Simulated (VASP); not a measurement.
# H in VASP: single point with r2SCAN

Aim: the single point of H with r2SCAN.

All numbers are computed with VASP 6.6.1; they aren't measurements. Logs are shortened: lines on timing, memory, paths and dates and some standing lists are left out, and cuts for length are marked.

**1. The cell of the first run**

The cell holds a single atom in a box, 1 atom: a = 14.000 Å, b = 14.400 Å, c = 14.800 Å, α = 90.00°, β = 90.00°, γ = 90.00°.

**2. Single point, r2SCAN, collinear spin**

File POSCAR:

```
H
1.0
   14.0000000000      0.0000000000      0.0000000000
    0.0000000000     14.4000000000      0.0000000000
    0.0000000000      0.0000000000     14.8000000000
H
1
Direct
    0.5000000000      0.5000000000      0.5000000000
```

File INCAR.step1:

```
PREC = Accurate
ENCUT = 440
ISMEAR = -1
SIGMA = 0.01
LREAL = F
LASPH = T
NELM = 200
ISPIN = 2
MAGMOM = 1
ISYM = 0
NBANDS = 10
GGA = PE
ALGO = Normal
EDIFF = 1E-5
LWAVE = T
LCHARG = F
GGA_COMPAT = F
```

File INCAR.step2:

```
PREC = Accurate
ENCUT = 440
EDIFF = 1E-6
ISMEAR = -1
SIGMA = 0.01
LREAL = F
LASPH = T
NELM = 200
ALGO = Normal
ISIF = 2
LWAVE = F
LCHARG = F
ISPIN = 2
MAGMOM = 1
LORBIT = 11
METAGGA = R2SCAN
LMIXTAU = T
ISYM = 0
NBANDS = 10
ISTART = 1
GGA_COMPAT = F
```

File KPOINTS:

```
regular mesh
0
Gamma
  1 1 1
```

Potentials or basis: VASP PAW PBE potentials, release 64 (H).

The run is started by

```console
cat potpaw_PBE.64/H/POTCAR > POTCAR
cp INCAR.step1 INCAR
mpirun -np 1 vasp_gam > vasp.out
cp INCAR.step2 INCAR
mpirun -np 1 vasp_gam > vasp.out
```

OUTCAR:

```text
PREC = Accurate
   ENCUT = 440
   EDIFF = 1E-6
   ISMEAR = -1
   LREAL = F
   LASPH = T
   NELM = 200
   ISIF = 2
   ISPIN = 2
   LORBIT = 11
   METAGGA = R2SCAN
   ISYM = 0
   ISTART = 1

 ion  position               nearest neighbor table
   1  0.500  0.500  0.500-

IMPORTANT INFORMATION: All symmetrisations will be switched off!
NOSYMM: (Re-)initialisation of all symmetry stuff for point group C_1.

----------------------------------------------------------------------------------------

                                     Primitive cell

  volume of cell :    2983.6800

  direct lattice vectors                    reciprocal lattice vectors
    14.000000000  0.000000000  0.000000000     0.071428571  0.000000000  0.000000000
     0.000000000 14.400000000  0.000000000     0.000000000  0.069444444  0.000000000
     0.000000000  0.000000000 14.800000000     0.000000000  0.000000000  0.067567568

  length of vectors
    14.000000000 14.400000000 14.800000000     0.071428571  0.069444444  0.067567568

  position of ions in fractional coordinates (direct lattice)
     0.500000000  0.500000000  0.500000000

  ion indices of the primitive-cell ions
   primitive index   ion index
                 1           1

----------------------------------------------------------------------------------------

 KPOINTS: regular mesh

Automatic generation of k-mesh.
 Grid dimensions read from file:
 generate k-points for:    1    1    1

 Generating k-lattice:

  Cartesian coordinates                     Fractional coordinates (reciprocal lattice)
     0.071428571  0.000000000  0.000000000     1.000000000  0.000000000  0.000000000
     0.000000000  0.069444444  0.000000000     0.000000000  1.000000000  0.000000000
     0.000000000  0.000000000  0.067567568     0.000000000  0.000000000  1.000000000

  Length of vectors
     0.071428571  0.069444444  0.067567568

  Shift w.r.t. Gamma in fractional coordinates (k-lattice)
     0.000000000  0.000000000  0.000000000

 Subroutine IBZKPT returns following result:
 ===========================================

 Found      1 irreducible k-points:

 Following reciprocal coordinates:
            Coordinates               Weight
  0.000000  0.000000  0.000000      1.000000
   k-points           NKPTS =      1   k-points in BZ     NKDIM =      1   number of bands    NBANDS=     10
   number of dos      NEDOS =    301   number of ions     NIONS =      1
   total plane-waves  NPLWV = ******
   dimension x,y,z NGX =    96 NGY =  100 NGZ =  108
   dimension x,y,z NGXF=   192 NGYF=  200 NGZF=  216
   ions per type =               1
   NGX,Y,Z   is equivalent  to a cutoff of  11.40, 11.54, 12.13 a.u.
   NGXF,Y,Z  is equivalent  to a cutoff of  22.80, 23.09, 24.26 a.u.
 SYSTEM =  unknown system
   PREC   = accura    normal or accurate (medium, high low for compatibility)
   ISTART =      1    job   : 0-new  1-cont  2-samecut
   ICHARG =      0    charge: 1-file 2-atom 10-const
   ISPIN  =      2    spin polarized calculation?
   LNONCOLLINEAR =      F non collinear calculations
   LSORBIT =      F    spin-orbit coupling
   LASPH  =      T    aspherical Exc in radial PAW
   ENCUT  =  440.0 eV  32.34 Ry    5.69 a.u.  23.94 24.63 25.31*2*pi/ulx,y,z
   NELM   =    200;   NELMIN=  2; NELMDL=  0     # of ELM steps
   EDIFF  = 0.1E-05   stopping-criterion for ELM
   LREAL  =      F    real-space projection
   EDIFFG = 0.1E-04   stopping-criterion for IOM
   NSW    =      0    number of steps for IOM
   IBRION =     -1    ionic relax: 0-MD 1-quasi-New 2-CG
   NFREE  =      0    steps in history (QN), initial steepest desc. (CG)
   ISIF   =      2    stress and relaxation
   ISYM   =      0    0-nonsym 1-usesym 2-fastsym
   POTIM  = 0.5000    time-step for ionic-motion
   TEBEG  =    0.0;   TEEND  =   0.0 temperature during run
   PSTRESS=    0.0 pullay stress
   NELECT =       1.0000    total number of electrons
   NUPDOWN=      -1.0000    fix difference up-down
   EMIN   =  10.00;   EMAX   =-10.00  energy-range for DOS
   EFERMI =   0.00;   METHOD = LEGACY
   ISMEAR =    -1;   SIGMA  =   0.01  broadening in eV -4-tet -1-fermi 0-gaus
   EFERMI_NEDOS =   21; number of points for ismear=-14 and -15
   IALGO  =     38    algorithm
   IMIX   =      4    mixing-type and parameters
     AMIX     =   0.40;   BMIX     =  1.00
     AMIX_MAG =   1.60;   BMIX_MAG =  1.00
  volume/ion in A,a.u.               =    2983.68     20134.87
  Fermi-wavevector in a.u.,A,eV,Ry     =   0.113717  0.214893  0.175943  0.012931
  Thomas-Fermi vector in A             =   0.719061
   LORBIT       =     11    0 simple, 1 ext, 2 COOP (PROOUT), +10 PAW based schemes
   METAGGA = R2SCAN    functional components
   LHFCALC =     F    Hartree Fock is set to
   AEXX    =    0.0000 exact exchange contribution
   IVDW    =     0    specifies the selected vdW correction
   LEPSILON=     F    determine dielectric tensor
   LRPA    =     F    only Hartree local field effects (RPA)
 spin polarized calculation
  energy-cutoff  :      440.00
  volume of cell :     2983.68
 maximum number of plane-waves:     31271
 NGX is ok and might be reduce to    96

 number of electron       1.0000001 magnetization       1.0000001

 Free energy of the ion-electron system (eV)
  ---------------------------------------------------
  ext. energy  EPLUGINS =         0.00000000
  ---------------------------------------------------
  free energy    TOTEN  =        -1.12123161 eV

  energy without entropy =       -1.12123161  energy(sigma->0) =       -1.12123161

 E-fermi :  -7.7626     XC(G=0):  -0.0858

 val. band max:       -8.0145411661   @ k =   0.0000   0.0000   0.0000
 cond. band min:      -1.7676114295   @ k =   0.0000   0.0000   0.0000
 fundamental gap:      6.2469297366
 Fermi energy:        -7.7626393603

 spin component 1

 k-point     1 :       0.0000    0.0000    0.0000
  band No.  band energies     occupation
      1      -8.0145      1.00000
      2       0.0145      0.00000
      3       0.6499      0.00000
      4       0.6843      0.00000
      5       0.6999      0.00000
      6       0.7231      0.00000
      7       0.7430      0.00000
      8       0.8125      0.00000
      9       1.3089      0.00000
     10       1.3102      0.00000
 Fermi energy:        -7.7626393603

 spin component 2

 k-point     1 :       0.0000    0.0000    0.0000
  band No.  band energies     occupation
      1      -1.7676      0.00000
      2       0.0420      0.00000
      3       0.5214      0.00000
      4       0.5603      0.00000
      5       0.5936      0.00000
      6       0.6885      0.00000
      7       0.7342      0.00000
      8       0.8533      0.00000
      9       1.1158      0.00000
     10       1.1405      0.00000

------------------------ aborting loop because EDIFF is reached ----------------------------------------

  FORCE on cell =-STRESS in cart. coord.  units (eV):
  Direction    XX          YY          ZZ          XY          YZ          ZX
  --------------------------------------------------------------------------------------
  -------------------------------------------------------------------------------------
  Total       -0.0278429     -0.0273375     -0.0273176      0.0000000     -0.0000005      0.0000002
  in kB       -0.0149511     -0.0146797     -0.0146690      0.0000000     -0.0000003      0.0000001
  external PRESSURE =      -0.0147666 kB  Pullay stress =       0.0000000 kB

 VOLUME and BASIS-vectors are now :
 -----------------------------------------------------------------------------
  energy-cutoff  :      440.00
  volume of cell :     2983.68
      direct lattice vectors                 reciprocal lattice vectors
    14.000000000  0.000000000  0.000000000     0.071428571  0.000000000  0.000000000
     0.000000000 14.400000000  0.000000000     0.000000000  0.069444444  0.000000000
     0.000000000  0.000000000 14.800000000     0.000000000  0.000000000  0.067567568

 POSITION                                       TOTAL-FORCE (eV/Angst)
 -----------------------------------------------------------------------------------
      7.00000      7.20000      7.40000        -0.000000      0.000000      0.000001
 -----------------------------------------------------------------------------------
    total drift:                               -0.000000      0.000000      0.000001

  FREE ENERGIE OF THE ION-ELECTRON SYSTEM (eV)
  ---------------------------------------------------
  free  energy   TOTEN  =        -1.1212316065 eV

  energy  without entropy=       -1.1212316065  energy(sigma->0) =       -1.12123161

 total charge

# of ion       s       p       d       tot
------------------------------------------
    1        0.384   0.000   0.000   0.384

 magnetization (x)

# of ion       s       p       d       tot
------------------------------------------
    1        0.384   0.000   0.000   0.384
```

Run time: 23 min. Hardware: 1 thread of Intel Xeon (Emerald Rapids), shared host; peak memory 2.9 GiB.

Results:

```
Free energy                                           : -1.1212 eV
Pressure                                              : 0.0 GPa
Band gap on the k mesh                                : 6.25 eV
Net moment                                            : 1.00 μB per cell
Site moments                                          : H +0.38 μB
Valence electrons inside the program's atomic spheres : H 0.38
```

Caveat: the PAW data sets were made with another functional, which shifts forces and pressure a little.
